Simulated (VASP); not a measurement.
# Mg (P6_3/mmc) in VASP: single point with PBEsol

Aim: the single point of Mg with PBEsol.

All numbers are computed with VASP 6.6.1; they aren't measurements. Logs are shortened: lines on timing, memory, paths and dates and some standing lists are left out, and cuts for length are marked.

## Step 1: The cell of the first run

The structure is hexagonal, space group P6_3/mmc (No. 194). The conventional cell has a = 3.181 Å, b = 3.181 Å, c = 10.308 Å, α = 90.00°, β = 90.00°, γ = 120.00°. Mg (site symmetry -3m) has 12 Mg at 3.16 to 3.18 Å within 4.2 Å. Mg (site symmetry -6m2) has 12 Mg at 3.16 to 3.18 Å within 4.2 Å.

## Step 2: Single point, PBEsol

Input file INCAR:

```
  PREC = Accurate
  ENCUT = 600
  EDIFF = 1E-6
  ISMEAR = -1
  SIGMA = 0.1
  LREAL = False
  LASPH = True
  NELM = 120
  ALGO = Normal
  ISIF = 2
  LWAVE = False
  LCHARG = False
  GGA = PS
  NBANDS = 12
  GGA_COMPAT = False
```

Input file KPOINTS:

```
Automatic mesh
0
Gamma
  9 9 3
```

Input file POSCAR:

```
Mg
1.0
    3.1813253676      0.0000000000      0.0000000000
   -1.5906626838      2.7551085860      0.0000000000
    0.0000000000      0.0000000000     10.3081000543
Mg
4
Direct
    0.0000000000      0.0000000000      0.0000000000
    0.3333333333      0.6666666667      0.2500000000
    0.0000000000      0.0000000000      0.5000000000
    0.6666666667      0.3333333333      0.7500000000
```

Potentials or basis: VASP PAW PBE potentials, release 64 (Mg).

On the command line:

```
$ cat potpaw_PBE.64/Mg/POTCAR > POTCAR
$ mpirun -np 1 vasp_std > vasp.out
```

OUTCAR:

```text
PREC = Accurate
   ENCUT = 600
   EDIFF = 1E-6
   ISMEAR = -1
   LREAL = False
   LASPH = True
   NELM = 120
   ISIF = 2
   GGA = PS

 ion  position               nearest neighbor table
   1  0.000  0.000  0.000-   2 3.16   4 3.16   2 3.16   4 3.16   4 3.16   2 3.16
   2  0.333  0.667  0.250-   1 3.16   3 3.16   1 3.16   3 3.16   1 3.16   3 3.16
   3  0.000  0.000  0.500-   2 3.16   4 3.16   2 3.16   4 3.16   4 3.16   2 3.16
   4  0.667  0.333  0.750-   1 3.16   3 3.16   1 3.16   3 3.16   1 3.16   3 3.16

  LATTYP: Found a hexagonal cell.
 ALAT       =     3.1813253676
 C/A-ratio  =     3.2401904437

  Lattice vectors:

 A1 = (   3.1813253676,   0.0000000000,   0.0000000000)
 A2 = (  -1.5906626838,   2.7551085860,   0.0000000000)
 A3 = (   0.0000000000,   0.0000000000,  10.3081000543)

Analysis of symmetry for initial positions (statically):
=====================================================================
 Subroutine PRICEL returns:
 Original cell was already a primitive cell.

 Routine SETGRP: Setting up the symmetry group for a
 hexagonal supercell.

 Subroutine GETGRP returns: Found 24 space group operations
 (whereof 12 operations were pure point group operations)
 out of a pool of 24 trial point group operations.

The static configuration has the point symmetry D_3d.
 The point group associated with its full space group is D_6h.

Analysis of symmetry for dynamics (positions and initial velocities):
=====================================================================
 Subroutine PRICEL returns:
 Original cell was already a primitive cell.

 Routine SETGRP: Setting up the symmetry group for a
 hexagonal supercell.

 Subroutine GETGRP returns: Found 24 space group operations
 (whereof 12 operations were pure point group operations)
 out of a pool of 24 trial point group operations.

The dynamic configuration has the point symmetry D_3d.
 The point group associated with its full space group is D_6h.

 Subroutine INISYM returns: Found 24 space group operations
 (whereof 12 operations are pure point group operations),
 and found     1 'primitive' translations

----------------------------------------------------------------------------------------

                                     Primitive cell

  volume of cell :      90.3494

  direct lattice vectors                    reciprocal lattice vectors
     3.181325368  0.000000000  0.000000000     0.314334400  0.181481050  0.000000000
    -1.590662684  2.755108586  0.000000000     0.000000000  0.362962101  0.000000000
     0.000000000  0.000000000 10.308100054     0.000000000  0.000000000  0.097011088

  length of vectors
     3.181325368  3.181325368 10.308100054     0.362962101  0.362962101  0.097011088

  position of ions in fractional coordinates (direct lattice)
     0.000000000  0.000000000  0.000000000
     0.333333333  0.666666667  0.250000000
     0.000000000  0.000000000  0.500000000
     0.666666667  0.333333333  0.750000000

  ion indices of the primitive-cell ions
   primitive index   ion index
                 1           1
                 2           2
                 3           3
                 4           4

----------------------------------------------------------------------------------------

 KPOINTS: Automatic mesh

Automatic generation of k-mesh.
 Grid dimensions read from file:
 generate k-points for:    9    9    3

 Generating k-lattice:

  Cartesian coordinates                     Fractional coordinates (reciprocal lattice)
     0.034926044  0.020164561  0.000000000     0.111111111 -0.000000000  0.000000000
     0.000000000  0.040329122  0.000000000     0.000000000  0.111111111  0.000000000
     0.000000000  0.000000000  0.032337029     0.000000000  0.000000000  0.333333333

  Length of vectors
     0.040329122  0.040329122  0.032337029

  Shift w.r.t. Gamma in fractional coordinates (k-lattice)
     0.000000000  0.000000000  0.000000000

 Subroutine IBZKPT returns following result:
 ===========================================

 Found     24 irreducible k-points:

 Following reciprocal coordinates:
            Coordinates               Weight
  0.000000  0.000000  0.000000      1.000000
  0.111111  0.000000  0.000000      6.000000
  0.222222  0.000000  0.000000      6.000000
  0.333333 -0.000000  0.000000      6.000000
  0.444444  0.000000  0.000000      6.000000
  0.111111  0.111111  0.000000      6.000000
[... 16 lines left out ...]
  0.333333  0.222222  0.333333     24.000000
  0.333333  0.333333  0.333333      4.000000
   k-points           NKPTS =     24   k-points in BZ     NKDIM =     24   number of bands    NBANDS=     12
   number of dos      NEDOS =    301   number of ions     NIONS =      4
   total plane-waves  NPLWV =  65856
   dimension x,y,z NGX =    28 NGY =   28 NGZ =   84
   dimension x,y,z NGXF=    56 NGYF=   56 NGZF=  168
   ions per type =               4
   NGX,Y,Z   is equivalent  to a cutoff of  14.63, 14.63, 13.55 a.u.
   NGXF,Y,Z  is equivalent  to a cutoff of  29.26, 29.26, 27.09 a.u.
 SYSTEM =  unknown system
   PREC   = accura    normal or accurate (medium, high low for compatibility)
   ISTART =      0    job   : 0-new  1-cont  2-samecut
   ICHARG =      2    charge: 1-file 2-atom 10-const
   ISPIN  =      1    spin polarized calculation?
   LNONCOLLINEAR =      F non collinear calculations
   LSORBIT =      F    spin-orbit coupling
   LASPH  =      T    aspherical Exc in radial PAW
   ENCUT  =  600.0 eV  44.10 Ry    6.64 a.u.   6.35  6.35 20.59*2*pi/ulx,y,z
   NELM   =    120;   NELMIN=  2; NELMDL= -5     # of ELM steps
   EDIFF  = 0.1E-05   stopping-criterion for ELM
   LREAL  =      F    real-space projection
   EDIFFG = 0.1E-04   stopping-criterion for IOM
   NSW    =      0    number of steps for IOM
   IBRION =     -1    ionic relax: 0-MD 1-quasi-New 2-CG
   NFREE  =      0    steps in history (QN), initial steepest desc. (CG)
   ISIF   =      2    stress and relaxation
   ISYM   =      2    0-nonsym 1-usesym 2-fastsym
   POTIM  = 0.5000    time-step for ionic-motion
   TEBEG  =    0.0;   TEEND  =   0.0 temperature during run
   PSTRESS=    0.0 pullay stress
   NELECT =       8.0000    total number of electrons
   NUPDOWN=      -1.0000    fix difference up-down
   EMIN   =  10.00;   EMAX   =-10.00  energy-range for DOS
   EFERMI =   0.00;   METHOD = LEGACY
   ISMEAR =    -1;   SIGMA  =   0.10  broadening in eV -4-tet -1-fermi 0-gaus
   EFERMI_NEDOS =   21; number of points for ismear=-14 and -15
   IALGO  =     38    algorithm
   IMIX   =      4    mixing-type and parameters
     AMIX     =   0.40;   BMIX     =  1.00
     AMIX_MAG =   1.60;   BMIX_MAG =  1.00
  volume/ion in A,a.u.               =      22.59       152.43
  Fermi-wavevector in a.u.,A,eV,Ry     =   0.729675  1.378886  7.244097  0.532426
  Thomas-Fermi vector in A             =   1.821456
   LORBIT       =      0    0 simple, 1 ext, 2 COOP (PROOUT), +10 PAW based schemes
   GGA     = PS    functional components
   LHFCALC =     F    Hartree Fock is set to
   AEXX    =    0.0000 exact exchange contribution
   IVDW    =     0    specifies the selected vdW correction
   LEPSILON=     F    determine dielectric tensor
   LRPA    =     F    only Hartree local field effects (RPA)
 non-spin polarized calculation
  energy-cutoff  :      600.00
  volume of cell :       90.35
 maximum number of plane-waves:      3035
 NGX is ok and might be reduce to    28

 number of electron       8.0000000 magnetization

 Free energy of the ion-electron system (eV)
  ---------------------------------------------------
  ext. energy  EPLUGINS =         0.00000000
  ---------------------------------------------------
  free energy    TOTEN  =        -6.88456035 eV

  energy without entropy =       -6.82721932  energy(sigma->0) =       -6.85588983

 E-fermi :   2.5963     XC(G=0):  -8.5851

 val. band max:        2.5713182977   @ k =   0.3333   0.3333   0.3333
 cond. band min:       2.6439217806   @ k =   0.3333   0.3333   0.3333
 fundamental gap:      0.0726034828
 Fermi energy:         2.5963423588

 k-point     1 :       0.0000    0.0000    0.0000
  band No.  band energies     occupation
      1      -4.3231      2.00000
      2      -2.9138      2.00000
      3      -2.9125      2.00000
      4       0.9738      2.00000
      5       1.4586      1.99998
      6       7.7778      0.00000
      7       7.7873      0.00000
      8      13.6970      0.00000
      9      13.6970      0.00000
     10      13.7726      0.00000
     11      13.7726      0.00000
     12      14.4798      0.00000

 k-point     2 :       0.1111    0.0000    0.0000
  band No.  band energies     occupation
      1      -4.0779      2.00000
      2      -2.6723      2.00000
      3      -2.6710      2.00000
      4       1.1972      2.00000
      5       1.6961      1.99975
      6       7.9498      0.00000
      7       7.9767      0.00000
      8      10.6238      0.00000
      9      11.6823      0.00000
     10      11.7595      0.00000
     11      12.1109      0.00000
     12      13.0623      0.00000

 k-point     3 :       0.2222    0.0000    0.0000
  band No.  band energies     occupation
      1      -3.3463      2.00000
      2      -1.9515      2.00000
      3      -1.9505      2.00000
      4       1.8680      1.99863
      5       2.3893      1.77595
      6       7.1224      0.00000
      7       8.0517      0.00000
      8       8.3812      0.00000
      9       8.8691      0.00000
     10       9.0777      0.00000
     11      10.8836      0.00000
     12      11.3182      0.00000
[... 286 lines left out ...]
 k-point    23 :       0.3333    0.2222    0.3333
  band No.  band energies     occupation
      1       0.3736      2.00000
      2       0.8160      2.00000
      3       2.3620      1.82486
      4       2.4586      1.59717
      5       3.0937      0.01375
      6       3.8252      0.00001
      7       4.4084      0.00000
      8       4.6833      0.00000
      9       5.3269      0.00000
     10       6.0659      0.00000
     11       6.9754      0.00000
     12       7.8283      0.00000

 k-point    24 :       0.3333    0.3333    0.3333
  band No.  band energies     occupation
      1       2.1733      1.97132
      2       2.1733      1.97132
      3       2.2115      1.95827
      4       2.5713      1.12447
      5       2.6439      0.76649
      6       2.6439      0.76649
      7       4.3790      0.00000
      8       4.3790      0.00000
      9       4.8380      0.00000
     10       5.9689      0.00000
     11       6.0520      0.00000
     12       6.0520      0.00000

------------------------ aborting loop because EDIFF is reached ----------------------------------------

  FORCE on cell =-STRESS in cart. coord.  units (eV):
  Direction    XX          YY          ZZ          XY          YZ          ZX
  --------------------------------------------------------------------------------------
  -------------------------------------------------------------------------------------
  Total       -0.0154953     -0.0154953     -0.0351752      0.0000000      0.0000000      0.0000000
  in kB       -0.2747795     -0.2747795     -0.6237655      0.0000000      0.0000000      0.0000000
  external PRESSURE =      -0.3911082 kB  Pullay stress =       0.0000000 kB

 VOLUME and BASIS-vectors are now :
 -----------------------------------------------------------------------------
  energy-cutoff  :      600.00
  volume of cell :       90.35
      direct lattice vectors                 reciprocal lattice vectors
     3.181325368  0.000000000  0.000000000     0.314334400  0.181481050  0.000000000
    -1.590662684  2.755108586  0.000000000     0.000000000  0.362962101  0.000000000
     0.000000000  0.000000000 10.308100054     0.000000000  0.000000000  0.097011088

 POSITION                                       TOTAL-FORCE (eV/Angst)
 -----------------------------------------------------------------------------------
      0.00000      0.00000      0.00000        -0.000000      0.000000      0.000000
     -0.00000      1.83674      2.57703        -0.000000      0.000000      0.000000
      0.00000      0.00000      5.15405        -0.000000      0.000000      0.000000
      1.59066      0.91837      7.73108         0.000000     -0.000000     -0.000000
 -----------------------------------------------------------------------------------
    total drift:                               -0.000000      0.000000     -0.000000

  FREE ENERGIE OF THE ION-ELECTRON SYSTEM (eV)
  ---------------------------------------------------
  free  energy   TOTEN  =        -6.8845603507 eV

  energy  without entropy=       -6.8272193176  energy(sigma->0) =       -6.85588983
```

It took 35 s on 1 thread of Intel Xeon 8481C, shared host; peak memory 0.23 GiB.

What came out:

```yaml
Free_energy: -6.8846 eV
Pressure: 0.0 GPa
Band_gap_on_the_k_mesh: zero (bands 4 and 5 overlap by 2.19 eV)
```

Caveat: the PAW data sets were made with another functional, which shifts forces and pressure a little.

The gap in the log of VASP goes by the Fermi energy; the results here count the filled bands.